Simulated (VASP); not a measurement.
# ZrB (P1) in VASP: single point with PBEsol

Aim: the single point of ZrB with PBEsol.

Program: VASP 6.6.1. These are calculated values, not measurements. Logs are shortened: lines on timing, memory, paths and dates and some standing lists are left out, and cuts for length are marked.

**1. The cell of the first run**

The typed cell holds 16 atoms: a = 6.620 Å, b = 6.620 Å, c = 6.620 Å, α = 60.00°, β = 60.00°, γ = 60.00°.

**2. Single point, PBEsol**

INCAR

```
ALGO = Normal
EDIFF = 1E-6
ENCUT = 520
GGA = PS
ISIF = 2
ISMEAR = -1
LASPH = True
LCHARG = False
LREAL = Auto
LWAVE = False
NBANDS = 74
NELM = 100
PREC = Accurate
SIGMA = 0.0689
```

KPOINTS

```
Automatic mesh
0
Gamma
  2 2 2
  0.5 0.5 0.5
```

POSCAR

```
ZrB
1.0
   -4.6807955995      4.6807955995      0.0000000000
   -4.6807955995      0.0000000000      4.6807955995
    0.0000000000      4.6807955995      4.6807955995
Zr B
8 8
Direct
   -0.0043930566      0.0175465897     -0.0059850936
    0.4852578908      0.0132007473      0.0004629555
    0.0071839283      0.5047057599     -0.0036832414
    0.0094569393     -0.0243428703      0.5081245163
    0.4817077465      0.5038413769      0.0092173433
    0.5032356038     -0.0033801946      0.5065162427
   -0.0010489670      0.5022742288      0.4861498332
    0.5167678119      0.4872674851      0.4993912787
    0.7487450425      0.7321215864      0.7637016879
    0.2528657735      0.7432841119      0.7595856141
    0.7540059003      0.2414968729      0.7424952502
    0.7445875228      0.7792831202      0.2328841277
    0.2465449464      0.2661016645      0.7348822282
    0.2654006084      0.7484776734      0.2459541280
    0.7624079976      0.2433556381      0.2518249248
    0.2409022090      0.2364850112      0.2670366551
```

Potentials or basis: VASP PAW PBE potentials, release 64 (Zr_sv, B).

Started as:

```sh
$ cat potpaw_PBE.64/Zr_sv/POTCAR potpaw_PBE.64/B/POTCAR > POTCAR
$ mpirun -np 1 vasp_std > vasp.out
```

OUTCAR:

```text
EDIFF = 1E-6
   ENCUT = 520
   GGA = PS
   ISIF = 2
   ISMEAR = -1
   LASPH = True
   LREAL = Auto
   NELM = 100
   PREC = Accurate

 ion  position               nearest neighbor table
   1  0.996  0.018  0.994-  15 2.27  12 2.29  11 2.31  13 2.34  10 2.38  14 2.44   2 3.25   3 3.27
                             7 3.29   6 3.30   5 3.31   5 3.31   4 3.32   4 3.32   6 3.33   7 3.34
   2  0.485  0.013  0.000-  14 2.27  16 2.30  12 2.30  11 2.33  13 2.36   9 2.43   3 3.21   8 3.23
                             1 3.25   4 3.26   5 3.27   6 3.27   5 3.35   6 3.36   4 3.37   1 3.37
   3  0.007  0.505  0.996-  10 2.27   9 2.30  13 2.34  16 2.37  15 2.37  12 2.40   4 3.18   5 3.18
                             7 3.21   2 3.21   1 3.27   8 3.29   8 3.33   1 3.35   2 3.41   7 3.41
   4  0.009  0.976  0.508-  14 2.29  16 2.31  10 2.32  11 2.34  15 2.36   9 2.36   3 3.18   7 3.24
                             2 3.26   6 3.29   8 3.30   1 3.32   1 3.32   8 3.33   6 3.33   2 3.37
   5  0.482  0.504  0.009-  10 2.24  14 2.26   9 2.32  16 2.38  15 2.45  11 2.48   7 3.18   3 3.18
                             2 3.27   6 3.30   8 3.31   1 3.31   1 3.31   8 3.32   6 3.33   2 3.35
   6  0.503  0.997  0.507-  12 2.31  13 2.33  16 2.35   9 2.35  10 2.36  15 2.37   2 3.27   8 3.27
                             7 3.28   4 3.29   1 3.30   5 3.30   5 3.33   1 3.33   4 3.33   7 3.35
   7  0.999  0.502  0.486-  16 2.27  13 2.32  11 2.37   9 2.38  12 2.38  14 2.40   5 3.18   8 3.20
                             3 3.21   4 3.24   6 3.28   1 3.29   1 3.34   6 3.35   4 3.38   3 3.41
   8  0.517  0.487  0.499-  11 2.25  15 2.30  13 2.31  14 2.36  10 2.42  12 2.44   7 3.20   2 3.23
                             6 3.27   3 3.29   4 3.30   5 3.31   5 3.32   4 3.33   3 3.33   6 3.35
   9  0.749  0.732  0.764-   3 2.30   5 2.32   6 2.35   4 2.36   7 2.38   2 2.43
  10  0.253  0.743  0.760-   5 2.24   3 2.27   4 2.32   6 2.36   1 2.38   8 2.42
  11  0.754  0.241  0.742-   8 2.25   1 2.31   2 2.33   4 2.34   7 2.37   5 2.48
  12  0.745  0.779  0.233-   1 2.29   2 2.30   6 2.31   7 2.38   3 2.40   8 2.44
  13  0.247  0.266  0.735-   8 2.31   7 2.32   6 2.33   1 2.34   3 2.34   2 2.36
  14  0.265  0.748  0.246-   5 2.26   2 2.27   4 2.29   8 2.36   7 2.40   1 2.44
  15  0.762  0.243  0.252-   1 2.27   8 2.30   4 2.36   6 2.37   3 2.37   5 2.45
  16  0.241  0.236  0.267-   7 2.27   2 2.30   4 2.31   6 2.35   3 2.37   5 2.38

  LATTYP: Found a face centered cubic cell.
 ALAT       =     9.3615911990

  Lattice vectors:

 A1 = (  -4.6807955995,   4.6807955995,   0.0000000000)
 A2 = (  -4.6807955995,   0.0000000000,   4.6807955995)
 A3 = (   0.0000000000,   4.6807955995,   4.6807955995)

Analysis of symmetry for initial positions (statically):
=====================================================================
 Subroutine PRICEL returns:
 Original cell was already a primitive cell.

 Routine SETGRP: Setting up the symmetry group for a
 face centered cubic supercell.

 Subroutine GETGRP returns: Found  1 space group operations
 (whereof  1 operations were pure point group operations)
 out of a pool of 48 trial point group operations.

The static configuration has the point symmetry C_1 .

Analysis of symmetry for dynamics (positions and initial velocities):
=====================================================================
 Subroutine PRICEL returns:
 Original cell was already a primitive cell.

 Routine SETGRP: Setting up the symmetry group for a
 face centered cubic supercell.

 Subroutine GETGRP returns: Found  1 space group operations
 (whereof  1 operations were pure point group operations)
 out of a pool of 48 trial point group operations.

The dynamic configuration has the point symmetry C_1 .

 Subroutine INISYM returns: Found  1 space group operations
 (whereof  1 operations are pure point group operations),
 and found     1 'primitive' translations

----------------------------------------------------------------------------------------

                                     Primitive cell

  volume of cell :     205.1110

  direct lattice vectors                    reciprocal lattice vectors
    -4.680795599  4.680795599  0.000000000    -0.106819448  0.106819448 -0.106819448
    -4.680795599  0.000000000  4.680795599    -0.106819448 -0.106819448  0.106819448
     0.000000000  4.680795599  4.680795599     0.106819448  0.106819448  0.106819448

  length of vectors
     6.619644620  6.619644620  6.619644620     0.185016710  0.185016710  0.185016710

  position of ions in fractional coordinates (direct lattice)
     0.995606943  0.017546590  0.994014906
     0.485257891  0.013200747  0.000462955
     0.007183928  0.504705760  0.996316759
     0.009456939  0.975657130  0.508124516
     0.481707746  0.503841377  0.009217343
     0.503235604  0.996619805  0.506516243
[... 8 lines left out ...]
     0.762407998  0.243355638  0.251824925
     0.240902209  0.236485011  0.267036655

  ion indices of the primitive-cell ions
   primitive index   ion index
                 1           1
                 2           2
                 3           3
                 4           4
                 5           5
                 6           6
[... 8 lines left out ...]
                15          15
                16          16

----------------------------------------------------------------------------------------

 KPOINTS: Automatic mesh

Automatic generation of k-mesh.
 Grid dimensions read from file:
 generate k-points for:    2    2    2

 Generating k-lattice:

  Cartesian coordinates                     Fractional coordinates (reciprocal lattice)
    -0.053409724  0.053409724 -0.053409724     0.500000000  0.000000000  0.000000000
    -0.053409724 -0.053409724  0.053409724     0.000000000  0.500000000  0.000000000
     0.053409724  0.053409724  0.053409724     0.000000000  0.000000000  0.500000000

  Length of vectors
     0.092508355  0.092508355  0.092508355

  Shift w.r.t. Gamma in fractional coordinates (k-lattice)
     0.500000000  0.500000000  0.500000000

 Subroutine IBZKPT returns following result:
 ===========================================

 Found     16 irreducible k-points:

 Following reciprocal coordinates:
            Coordinates               Weight
  0.250000  0.250000  0.250000      2.000000
  0.250000  0.000000  0.000000      2.000000
  0.000000  0.000000 -0.250000      2.000000
  0.000000  0.250000  0.000000      2.000000
 -0.250000  0.250000  0.250000      2.000000
  0.250000 -0.250000  0.250000      2.000000
[... 8 lines left out ...]
  0.000000  0.250000  0.500000      2.000000
  0.500000  0.250000  0.000000      2.000000
   k-points           NKPTS =     16   k-points in BZ     NKDIM =     16   number of bands    NBANDS=     74
   number of dos      NEDOS =    301   number of ions     NIONS =     16
   total plane-waves  NPLWV = 125000
   dimension x,y,z NGX =    50 NGY =   50 NGZ =   50
   dimension x,y,z NGXF=   100 NGYF=  100 NGZF=  100
   ions per type =               8   8
   NGX,Y,Z   is equivalent  to a cutoff of  12.56, 12.56, 12.56 a.u.
   NGXF,Y,Z  is equivalent  to a cutoff of  25.11, 25.11, 25.11 a.u.
 SYSTEM =  unknown system
   PREC   = accura    normal or accurate (medium, high low for compatibility)
   ISTART =      0    job   : 0-new  1-cont  2-samecut
   ICHARG =      2    charge: 1-file 2-atom 10-const
   ISPIN  =      1    spin polarized calculation?
   LNONCOLLINEAR =      F non collinear calculations
   LSORBIT =      F    spin-orbit coupling
   LASPH  =      T    aspherical Exc in radial PAW
   ENCUT  =  520.0 eV  38.22 Ry    6.18 a.u.  12.31 12.31 12.31*2*pi/ulx,y,z
   NELM   =    100;   NELMIN=  2; NELMDL= -5     # of ELM steps
   EDIFF  = 0.1E-05   stopping-criterion for ELM
   LREAL  =      T    real-space projection
   EDIFFG = 0.1E-04   stopping-criterion for IOM
   NSW    =      0    number of steps for IOM
   IBRION =     -1    ionic relax: 0-MD 1-quasi-New 2-CG
   NFREE  =      0    steps in history (QN), initial steepest desc. (CG)
   ISIF   =      2    stress and relaxation
   ISYM   =      2    0-nonsym 1-usesym 2-fastsym
   POTIM  = 0.5000    time-step for ionic-motion
   TEBEG  =    0.0;   TEEND  =   0.0 temperature during run
   PSTRESS=    0.0 pullay stress
   NELECT =     120.0000    total number of electrons
   NUPDOWN=      -1.0000    fix difference up-down
   EMIN   =  10.00;   EMAX   =-10.00  energy-range for DOS
   EFERMI =   0.00;   METHOD = LEGACY
   ISMEAR =    -1;   SIGMA  =   0.07  broadening in eV -4-tet -1-fermi 0-gaus
   EFERMI_NEDOS =   21; number of points for ismear=-14 and -15
   IALGO  =     38    algorithm
   IMIX   =      4    mixing-type and parameters
     AMIX     =   0.40;   BMIX     =  1.00
     AMIX_MAG =   1.60;   BMIX_MAG =  1.00
  volume/ion in A,a.u.               =      12.82        86.51
  Fermi-wavevector in a.u.,A,eV,Ry     =   1.369217  2.587445 25.507588  1.874755
  Thomas-Fermi vector in A             =   2.495112
   LORBIT       =      0    0 simple, 1 ext, 2 COOP (PROOUT), +10 PAW based schemes
   GGA     = PS    functional components
   LHFCALC =     F    Hartree Fock is set to
   AEXX    =    0.0000 exact exchange contribution
   IVDW    =     0    specifies the selected vdW correction
   LEPSILON=     F    determine dielectric tensor
   LRPA    =     F    only Hartree local field effects (RPA)
 non-spin polarized calculation
  energy-cutoff  :      520.00
  volume of cell :      205.11
 maximum number of plane-waves:      5522
 NGX is ok and might be reduce to    50
   NGX = 25   NGY = 25   NGZ = 25

 number of electron     120.0000000 magnetization

 Free energy of the ion-electron system (eV)
  ---------------------------------------------------
  ext. energy  EPLUGINS =         0.00000000
  ---------------------------------------------------
  free energy    TOTEN  =      -133.41024302 eV

  energy without entropy =     -133.26766479  energy(sigma->0) =     -133.33895391

 E-fermi :   8.6786     XC(G=0): -12.2309

 val. band max:        8.6607603842   @ k =  -0.2500   0.2500   0.2500
 cond. band min:       8.8023106167   @ k =   0.5000   0.2500   0.0000
 fundamental gap:      0.1415502325
 Fermi energy:         8.6786157914

 k-point     1 :       0.2500    0.2500    0.2500
  band No.  band energies     occupation
      1     -38.0455      2.00000
      2     -37.9684      2.00000
      3     -37.9515      2.00000
      4     -37.9316      2.00000
      5     -37.9233      2.00000
      6     -37.8954      2.00000
[... 64 lines left out ...]
     71      13.2143      0.00000
     72      13.3238      0.00000

 k-point     2 :       0.2500    0.0000    0.0000
  band No.  band energies     occupation
      1     -38.0446      2.00000
      2     -37.9759      2.00000
      3     -37.9406      2.00000
      4     -37.9330      2.00000
      5     -37.9264      2.00000
      6     -37.8939      2.00000
[... 64 lines left out ...]
     71      13.2582      0.00000
     72      13.3503      0.00000

 k-point     3 :       0.0000    0.0000   -0.2500
  band No.  band energies     occupation
      1     -38.0449      2.00000
      2     -37.9737      2.00000
      3     -37.9460      2.00000
      4     -37.9290      2.00000
      5     -37.9262      2.00000
      6     -37.8959      2.00000
[... 964 lines left out ...]
     71      12.7070      0.00000
     72      12.9207      0.00000

 k-point    16 :       0.5000    0.2500    0.0000
  band No.  band energies     occupation
      1     -38.0164      2.00000
      2     -37.9867      2.00000
      3     -37.9415      2.00000
      4     -37.9371      2.00000
      5     -37.9231      2.00000
      6     -37.9087      2.00000
[... 64 lines left out ...]
     71      12.7178      0.00000
     72      12.8284      0.00000
 [bands above 72 left out]

------------------------ aborting loop because EDIFF is reached ----------------------------------------

  FORCE on cell =-STRESS in cart. coord.  units (eV):
  Direction    XX          YY          ZZ          XY          YZ          ZX
  --------------------------------------------------------------------------------------
  -------------------------------------------------------------------------------------
  Total       31.4038459     31.7458396     31.6953354     -0.3267710      0.5185474      0.2576843
  in kB      245.3038665    247.9752712    247.5807694     -2.5524959      4.0505130      2.0128413
  external PRESSURE =     246.9533024 kB  Pullay stress =       0.0000000 kB

 VOLUME and BASIS-vectors are now :
 -----------------------------------------------------------------------------
  energy-cutoff  :      520.00
  volume of cell :      205.11
      direct lattice vectors                 reciprocal lattice vectors
    -4.680795599  4.680795599  0.000000000    -0.106819448  0.106819448 -0.106819448
    -4.680795599  0.000000000  4.680795599    -0.106819448 -0.106819448  0.106819448
     0.000000000  4.680795599  4.680795599     0.106819448  0.106819448  0.106819448

 POSITION                                       TOTAL-FORCE (eV/Angst)
 -----------------------------------------------------------------------------------
     -4.74236      9.31301      4.73491         0.162611      0.700871     -1.103773
     -2.33318      2.27356      0.06396        -0.307345      0.537074     -1.215789
     -2.39605      4.69718      7.02598         1.228729     -0.120072      0.238302
     -4.61112      2.42269      6.94528        -0.392611     -0.755861      0.930584
     -4.61315      2.29792      2.40152        -0.462461      1.667838     -1.534293
     -7.02052      4.72644      7.03587         0.070997     -0.511736      0.027183
[... 8 lines left out ...]
     -4.70777      4.74742      2.31784         0.116640     -0.196141      0.231313
     -2.23455      2.37756      2.35688        -0.374086     -0.154273     -0.087370
 -----------------------------------------------------------------------------------
    total drift:                               -0.000988     -0.000084     -0.000168

  FREE ENERGIE OF THE ION-ELECTRON SYSTEM (eV)
  ---------------------------------------------------
  free  energy   TOTEN  =      -133.4102430247 eV

  energy  without entropy=     -133.2676647860  energy(sigma->0) =     -133.33895391
```

Run time: 7.6 min. Hardware: 1 thread of AMD EPYC 9R14 (Zen 4), shared host; peak memory 0.4 GiB.

Results:

```yaml
Free_energy: -133.4102 eV
Pressure: 24.7 GPa
Largest_force: 2.313 eV/Å
Band_gap_on_the_k_mesh: zero (bands 60 and 61 overlap by 1.34 eV)
```

Forces on the atoms (eV/Å):
```
Zr   0.163  0.701 -1.104
Zr  -0.307  0.537 -1.216
Zr   1.229 -0.120  0.238
Zr  -0.393 -0.756  0.931
Zr  -0.462  1.668 -1.534
Zr   0.071 -0.512  0.027
Zr  -0.015  0.524  1.058
Zr  -0.584 -1.519  1.080
B   -0.148 -0.427  0.114
B   -0.521 -0.334 -0.140
B   -0.052  0.297  0.500
B    0.571  0.520 -0.430
B    0.044  0.211  0.111
B    0.663 -0.439  0.221
B    0.117 -0.196  0.231
B   -0.374 -0.154 -0.087
```

Caveat: the k points lie up to 0.58 Å⁻¹ apart, too coarse for converged energies and pressures of a metal; the atoms stand as in a frame of molecular dynamics; the PAW data sets were made with another functional, which shifts forces and pressure a little.
